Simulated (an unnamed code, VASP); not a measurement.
## Zr: VASP beside the unnamed code

INCAR

```
SYSTEM = Zr
  PREC = Accurate
  ENCUT = 520
  EDIFF = 1E-7
  ISMEAR = 0
  SIGMA = 0.15
  LREAL = .FALSE.
  LASPH = .TRUE.
  NELM = 60
  ALGO = Fast
  ISIF = 2
  LWAVE = .FALSE.
  LCHARG = .FALSE.
  NBANDS = 19
```

KPOINTS

```
regular mesh
0
G
  18 18 10
  0 0 0
```

File POSCAR:

```
Zr
1.0
    3.2319982225      0.0000000000      0.0242399867
   -1.6159991112      2.7989925657     -0.0121199933
    0.0386025000      0.0000000000      5.1470000000
Zr
2
Direct
    0.3333333333      0.6666666667      0.2500000000
    0.6666666667      0.3333333333      0.7500000000
```

Input for the unnamed code:

```yaml
crystal:
  lattice:
    - [3.2319982225, 0.0, 0.0242399867]
    - [-1.6159991112, 2.7989925657, -0.0121199933]
    - [0.0386025, 0.0, 5.147]
  atoms:
    - { symbol: Zr, position: [0.3333333333, 0.6666666667, 0.25] }
    - { symbol: Zr, position: [0.6666666667, 0.3333333333, 0.75] }
basis:
  ecutwfc: 420
kpoints:
  mp_grid: { grid: [18, 18, 10] }
hamiltonian:
  xc: lda
scf:
  occupations: { method: gaussian, width: 0.15 }
output:
  forces: true
  stress: true
  eigenvalues: true
```

Change from the starting cell: strain +0.0150 x Voigt [0, 0, 0, 0, 1, 0], atoms carried along.

Alike in both runs: task single point; functional LDA; k mesh 18 × 18 × 10; occupations gaussian, width 0.15 eV; no spin polarisation.

|  | VASP | unnamed code |
| --- | --- | --- |
| version | VASP 6.6.1 | unnamed code |
| potentials or method | VASP PAW LDA potentials, release 64 (Zr_sv) | scalar-relativistic, plane waves, PAW |
| plane-wave cutoff (eV) | 520 | 420 |
| valence electrons in the cell | 24 | 24 |

```tsv
	VASP	unnamed code	unnamed code less VASP
gap on the k mesh at the Fermi level (eV)	none	none	-
pressure (GPa)	-6.0	-6.1	-0.09
traceless stress, the component that is largest in VASP (GPa)	0.35	0.33	-0.024
```

LDA's correlation is that of Perdew and Zunger in VASP and of Perdew and Wang (1992) in the unnamed code. A gap of «none» marks a metal or a gap that the smearing closes.
